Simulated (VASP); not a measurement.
# AlGa3N4 (Cm) in VASP: single point with PBEsol

Aim: the single point of AlGa3N4 with PBEsol.

Everything below comes from runs of VASP 6.6.1. Logs are shortened: lines on timing, memory, paths and dates and some standing lists are left out, and cuts for length are marked.

## Step 1: The cell of the first run

The structure is monoclinic, space group Cm (No. 8). Conventional cell: a = 6.318 Å, b = 6.318 Å, c = 4.468 Å, α = 90.00°, β = 90.00°, γ = 90.00°. Within 2.2 Å of Al (site symmetry m) lie 4 N at 1.69 to 1.90 Å. Ga (site symmetry 1) has 4 N at 1.95 to 1.97 Å within 2.6 Å. Within 2.6 Å of Ga (site symmetry m) lie 4 N at 1.95 to 2.17 Å. N (site symmetry m) has 1 Al at 1.69 Å and 3 Ga at 1.97 to 2.17 Å within 2.2 Å. N (site symmetry m) has 1 Al at 1.90 Å and 3 Ga at 1.95 Å within 2.5 Å. N (site symmetry 1) has 1 Al at 1.90 Å and 3 Ga at 1.95 Å within 2.5 Å.

## Step 2: Single point, PBEsol (atom 5 (N) moved +0.263 Å towards its neighbour atom 6 (N) at 3.096 Å)

File INCAR:

```
  ALGO = Normal
  EDIFF = 1E-7
  ENCUT = 520
  GGA = PS
  ISIF = 2
  ISMEAR = 0
  LASPH = T
  LCHARG = F
  LREAL = F
  LWAVE = F
  NBANDS = 41
  NELM = 100
  PREC = Accurate
  SIGMA = 0.05
```

File KPOINTS:

```
k-points
0
Gamma
  6 6 6
```

File POSCAR:

```
AlGa3N4
1.0
    4.4676279261      0.0000000000      0.0000000000
    0.0000000000      4.4676279261      0.0000000000
    0.0000000000      0.0000000000      4.4676279261
Al Ga N
1 3 4
Direct
    0.0000000000      0.0000000000      0.0000000000
    0.5000000000      0.5000000000      0.0000000000
    0.5000000000      0.0000000000      0.5000000000
    0.0000000000      0.5000000000      0.5000000000
    0.7550309220      0.7965776965      0.2034223035
    0.7550309220      0.2449690780      0.7550309220
    0.2449690780      0.7550309220      0.7550309220
    0.2449690780      0.2449690780      0.2449690780
```

Potentials or basis: VASP PAW PBE potentials, release 64 (Al, Ga_d, N).

On the command line:

```
$ cat potpaw_PBE.64/Al/POTCAR potpaw_PBE.64/Ga_d/POTCAR potpaw_PBE.64/N/POTCAR > POTCAR
$ mpirun -np 1 vasp_std > vasp.out
```

OUTCAR:

```text
EDIFF = 1E-7
   ENCUT = 520
   GGA = PS
   ISIF = 2
   ISMEAR = 0
   LASPH = T
   LREAL = F
   NELM = 100
   PREC = Accurate

 ion  position               nearest neighbor table
   1  0.000  0.000  0.000-   5 1.69   6 1.90   7 1.90   8 1.90
   2  0.500  0.500  0.000-   6 1.95   7 1.95   8 1.95   5 1.97
   3  0.500  0.000  0.500-   6 1.95   7 1.95   8 1.95   5 1.97
   4  0.000  0.500  0.500-   6 1.95   7 1.95   8 1.95   5 2.17
   5  0.755  0.797  0.203-   1 1.69   2 1.97   3 1.97   4 2.17
   6  0.755  0.245  0.755-   1 1.90   2 1.95   3 1.95   4 1.95
   7  0.245  0.755  0.755-   1 1.90   2 1.95   3 1.95   4 1.95
   8  0.245  0.245  0.245-   1 1.90   2 1.95   3 1.95   4 1.95

  LATTYP: Found a simple cubic cell.
 ALAT       =     4.4676279261

  Lattice vectors:

 A1 = (   4.4676279261,   0.0000000000,   0.0000000000)
 A2 = (   0.0000000000,   4.4676279261,   0.0000000000)
 A3 = (   0.0000000000,   0.0000000000,   4.4676279261)

Analysis of symmetry for initial positions (statically):
=====================================================================
 Subroutine PRICEL returns:
 Original cell was already a primitive cell.

 Routine SETGRP: Setting up the symmetry group for a
 simple cubic supercell.

 Subroutine GETGRP returns: Found  2 space group operations
 (whereof  2 operations were pure point group operations)
 out of a pool of 48 trial point group operations.

The static configuration has the point symmetry C_1h.

Analysis of symmetry for dynamics (positions and initial velocities):
=====================================================================
 Subroutine PRICEL returns:
 Original cell was already a primitive cell.

 Routine SETGRP: Setting up the symmetry group for a
 simple cubic supercell.

 Subroutine GETGRP returns: Found  2 space group operations
 (whereof  2 operations were pure point group operations)
 out of a pool of 48 trial point group operations.

The dynamic configuration has the point symmetry C_1h.

 Subroutine INISYM returns: Found  2 space group operations
 (whereof  2 operations are pure point group operations),
 and found     1 'primitive' translations

----------------------------------------------------------------------------------------

                                     Primitive cell

  volume of cell :      89.1725

  direct lattice vectors                    reciprocal lattice vectors
     4.467627926  0.000000000  0.000000000     0.223832427  0.000000000  0.000000000
     0.000000000  4.467627926  0.000000000     0.000000000  0.223832427  0.000000000
     0.000000000  0.000000000  4.467627926     0.000000000  0.000000000  0.223832427

  length of vectors
     4.467627926  4.467627926  4.467627926     0.223832427  0.223832427  0.223832427

  position of ions in fractional coordinates (direct lattice)
     0.000000000  0.000000000  0.000000000
     0.500000000  0.500000000  0.000000000
     0.500000000  0.000000000  0.500000000
     0.000000000  0.500000000  0.500000000
     0.755030922  0.796577697  0.203422303
     0.755030922  0.244969078  0.755030922
     0.244969078  0.755030922  0.755030922
     0.244969078  0.244969078  0.244969078

  ion indices of the primitive-cell ions
   primitive index   ion index
                 1           1
                 2           2
                 3           3
                 4           4
                 5           5
                 6           6
                 7           7
                 8           8

----------------------------------------------------------------------------------------

 KPOINTS: k-points

Automatic generation of k-mesh.
 Grid dimensions read from file:
 generate k-points for:    6    6    6

 Generating k-lattice:

  Cartesian coordinates                     Fractional coordinates (reciprocal lattice)
     0.037305404  0.000000000  0.000000000     0.166666667  0.000000000  0.000000000
     0.000000000  0.037305404  0.000000000     0.000000000  0.166666667  0.000000000
     0.000000000  0.000000000  0.037305404     0.000000000  0.000000000  0.166666667

  Length of vectors
     0.037305404  0.037305404  0.037305404

  Shift w.r.t. Gamma in fractional coordinates (k-lattice)
     0.000000000  0.000000000  0.000000000

 Subroutine IBZKPT returns following result:
 ===========================================

 Found     68 irreducible k-points:

 Following reciprocal coordinates:
            Coordinates               Weight
  0.000000  0.000000  0.000000      1.000000
  0.166667  0.000000  0.000000      2.000000
  0.000000  0.166667  0.000000      4.000000
  0.333333  0.000000  0.000000      2.000000
  0.000000  0.333333  0.000000      4.000000
  0.500000  0.000000  0.000000      1.000000
[... 16 lines left out ...]
  0.333333  0.000000  0.333333      4.000000
  0.000000 -0.333333  0.333333      2.000000
 [... further k-points ...]
   k-points           NKPTS =     68   k-points in BZ     NKDIM =     68   number of bands    NBANDS=     41
   number of dos      NEDOS =    301   number of ions     NIONS =      8
   total plane-waves  NPLWV =  46656
   dimension x,y,z NGX =    36 NGY =   36 NGZ =   36
   dimension x,y,z NGXF=    72 NGYF=   72 NGZF=   72
   ions per type =               1   3   4
   NGX,Y,Z   is equivalent  to a cutoff of  13.40, 13.40, 13.40 a.u.
   NGXF,Y,Z  is equivalent  to a cutoff of  26.79, 26.79, 26.79 a.u.
 SYSTEM =  unknown system
   PREC   = accura    normal or accurate (medium, high low for compatibility)
   ISTART =      0    job   : 0-new  1-cont  2-samecut
   ICHARG =      2    charge: 1-file 2-atom 10-const
   ISPIN  =      1    spin polarized calculation?
   LNONCOLLINEAR =      F non collinear calculations
   LSORBIT =      F    spin-orbit coupling
   LASPH  =      T    aspherical Exc in radial PAW
   ENCUT  =  520.0 eV  38.22 Ry    6.18 a.u.   8.31  8.31  8.31*2*pi/ulx,y,z
   NELM   =    100;   NELMIN=  2; NELMDL= -5     # of ELM steps
   EDIFF  = 0.1E-06   stopping-criterion for ELM
   LREAL  =      F    real-space projection
   EDIFFG = 0.1E-05   stopping-criterion for IOM
   NSW    =      0    number of steps for IOM
   IBRION =     -1    ionic relax: 0-MD 1-quasi-New 2-CG
   NFREE  =      0    steps in history (QN), initial steepest desc. (CG)
   ISIF   =      2    stress and relaxation
   ISYM   =      2    0-nonsym 1-usesym 2-fastsym
   POTIM  = 0.5000    time-step for ionic-motion
   TEBEG  =    0.0;   TEEND  =   0.0 temperature during run
   PSTRESS=    0.0 pullay stress
   NELECT =      62.0000    total number of electrons
   NUPDOWN=      -1.0000    fix difference up-down
   EMIN   =  10.00;   EMAX   =-10.00  energy-range for DOS
   EFERMI =   0.00;   METHOD = LEGACY
   ISMEAR =     0;   SIGMA  =   0.05  broadening in eV -4-tet -1-fermi 0-gaus
   EFERMI_NEDOS =   21; number of points for ismear=-14 and -15
   IALGO  =     38    algorithm
   IMIX   =      4    mixing-type and parameters
     AMIX     =   0.40;   BMIX     =  1.00
     AMIX_MAG =   1.60;   BMIX_MAG =  1.00
  volume/ion in A,a.u.               =      11.15        75.22
  Fermi-wavevector in a.u.,A,eV,Ry     =   1.450313  2.740694 28.618599  2.103408
  Thomas-Fermi vector in A             =   2.567939
   LORBIT       =      0    0 simple, 1 ext, 2 COOP (PROOUT), +10 PAW based schemes
   GGA     = PS    functional components
   LHFCALC =     F    Hartree Fock is set to
   AEXX    =    0.0000 exact exchange contribution
   IVDW    =     0    specifies the selected vdW correction
   LEPSILON=     F    determine dielectric tensor
   LRPA    =     F    only Hartree local field effects (RPA)
 non-spin polarized calculation
 Gauss-broadening in eV      SIGMA  =   0.05
  energy-cutoff  :      520.00
  volume of cell :       89.17
 maximum number of plane-waves:      2469
 NGX is ok and might be reduce to    36

 number of electron      61.9999964 magnetization

 Free energy of the ion-electron system (eV)
  ---------------------------------------------------
  ext. energy  EPLUGINS =         0.00000000
  ---------------------------------------------------
  free energy    TOTEN  =       -54.29488789 eV

  energy without entropy =      -54.29488789  energy(sigma->0) =      -54.29488789

 E-fermi :   5.5509     XC(G=0): -11.7450

 val. band max:        5.3373010366   @ k =   0.0000   0.0000   0.0000
 cond. band min:       7.5123091919   @ k =   0.0000   0.0000   0.0000
 fundamental gap:      2.1750081553
 Fermi energy:         5.5508738958

 k-point     1 :       0.0000    0.0000    0.0000
  band No.  band energies     occupation
      1     -10.3910      2.00000
      2      -9.1463      2.00000
      3      -9.1384      2.00000
      4      -8.9248      2.00000
      5      -7.9124      2.00000
      6      -7.8913      2.00000
[... 33 lines left out ...]
     40      15.7528      0.00000
     41      16.0440      0.00000

 k-point     2 :       0.1667    0.0000    0.0000
  band No.  band energies     occupation
      1     -10.2777      2.00000
      2      -9.1662      2.00000
      3      -9.1477      2.00000
      4      -8.9361      2.00000
      5      -7.9106      2.00000
      6      -7.8721      2.00000
[... 33 lines left out ...]
     40      15.8913      0.00000
     41      16.2680      0.00000

 k-point     3 :       0.0000    0.1667    0.0000
  band No.  band energies     occupation
      1     -10.2788      2.00000
      2      -9.1694      2.00000
      3      -9.1418      2.00000
      4      -8.9363      2.00000
      5      -7.9079      2.00000
      6      -7.8907      2.00000
[... 33 lines left out ...]
     40      15.9428      0.00000
     41      16.0955      0.00000

 k-point     4 :       0.3333    0.0000    0.0000
  band No.  band energies     occupation
      1      -9.9732      2.00000
      2      -9.2870      2.00000
      3      -9.1505      2.00000
      4      -8.9597      2.00000
      5      -7.8902      2.00000
      6      -7.8564      2.00000
[... 825 lines left out ...]
     40      14.9635      0.00000
     41      15.5014      0.00000

 k-point    23 :       0.3333    0.0000    0.3333
  band No.  band energies     occupation
      1      -9.7018      2.00000
      2      -9.2899      2.00000
      3      -9.2050      2.00000
      4      -8.9888      2.00000
      5      -7.8807      2.00000
      6      -7.8611      2.00000
[... 33 lines left out ...]
     40      14.9835      0.00000
     41      15.4316      0.00000

 k-point    24 :       0.0000   -0.3333    0.3333
  band No.  band energies     occupation
      1      -9.7020      2.00000
      2      -9.2538      2.00000
      3      -9.2206      2.00000
      4      -9.0107      2.00000
      5      -7.8873      2.00000
      6      -7.8568      2.00000
[... 33 lines left out ...]
     40      14.9840      0.00000
     41      15.1486      0.00000

 [... further k-points ...]

------------------------ aborting loop because EDIFF is reached ----------------------------------------

  FORCE on cell =-STRESS in cart. coord.  units (eV):
  Direction    XX          YY          ZZ          XY          YZ          ZX
  --------------------------------------------------------------------------------------
  -------------------------------------------------------------------------------------
  Total        2.0650820      0.7662541      0.7662541      2.1126917     -1.5363964     -2.1126923
  in kB       37.1036726     13.7674142     13.7674142     37.9590840    -27.6046896    -37.9590939
  external PRESSURE =      21.5461670 kB  Pullay stress =       0.0000000 kB

 VOLUME and BASIS-vectors are now :
 -----------------------------------------------------------------------------
  energy-cutoff  :      520.00
  volume of cell :       89.17
      direct lattice vectors                 reciprocal lattice vectors
     4.467627926  0.000000000  0.000000000     0.223832427  0.000000000  0.000000000
     0.000000000  4.467627926  0.000000000     0.000000000  0.223832427  0.000000000
     0.000000000  0.000000000  4.467627926     0.000000000  0.000000000  0.223832427

 POSITION                                       TOTAL-FORCE (eV/Angst)
 -----------------------------------------------------------------------------------
      0.00000      0.00000      0.00000         2.213449      2.029169     -2.029169
      2.23381      2.23381      0.00000         0.153537      0.243455     -0.072265
      2.23381      0.00000      2.23381         0.153537      0.072265     -0.243455
      0.00000      2.23381      2.23381        -0.245905      0.488403     -0.488403
      3.37320      3.55881      0.90882        -2.315513     -3.797047      3.797047
      3.37320      1.09443      3.37320         0.004864      0.530440     -0.530440
      1.09443      3.37320      3.37320         0.018015     -0.056753     -0.490069
      1.09443      1.09443      1.09443         0.018015      0.490069      0.056753
 -----------------------------------------------------------------------------------
    total drift:                               -0.000031      0.000002     -0.000002

  FREE ENERGIE OF THE ION-ELECTRON SYSTEM (eV)
  ---------------------------------------------------
  free  energy   TOTEN  =       -54.2948878920 eV

  energy  without entropy=      -54.2948878920  energy(sigma->0) =      -54.29488789
```

It took 6.1 min on 1 thread of Intel Xeon Platinum 8488C (Sapphire Rapids), shared host; peak memory 0.34 GiB.

Results:

```yaml
Free_energy: -54.2949 eV
Pressure: 2.2 GPa
Largest_force: 5.848 eV/Å
Band_gap_on_the_k_mesh: 2.17 eV
```

Forces in eV/Å, atoms in the order of the input:
```
Al   2.213  2.029 -2.029
Ga   0.154  0.243 -0.072
Ga   0.154  0.072 -0.243
Ga  -0.246  0.488 -0.488
N   -2.316 -3.797  3.797
N    0.005  0.530 -0.530
N    0.018 -0.057 -0.490
N    0.018  0.490  0.057
```

Levels at points of the mesh, in eV from the valence-band top:
```
           k point  band 29  band 30  band 31  band 32  band 33  band 34
(0.00, 0.00, 0.00)    -0.24    -0.19     0.00     2.17     3.17     3.41
(0.50, 0.00, 0.00)    -1.43    -1.19    -1.18     4.45     4.73     5.83
(0.00, 0.50, 0.00)    -1.50    -1.27    -1.08     4.64     4.85     5.88
(0.50, 0.50, 0.00)    -1.02    -0.97    -0.46     5.93     6.11     6.57
(0.00, 0.50, 0.50)    -0.99    -0.83    -0.50     5.38     6.67     6.74
(0.50, 0.50, 0.50)    -0.74    -0.71    -0.45     4.43     4.86     4.89
```

Caveat: the cell differs from its parent crystal (atom 5 (N) moved +0.263 Å towards its neighbour atom 6 (N) at 3.096 Å); the PAW data sets were made with another functional, which shifts forces and pressure a little.
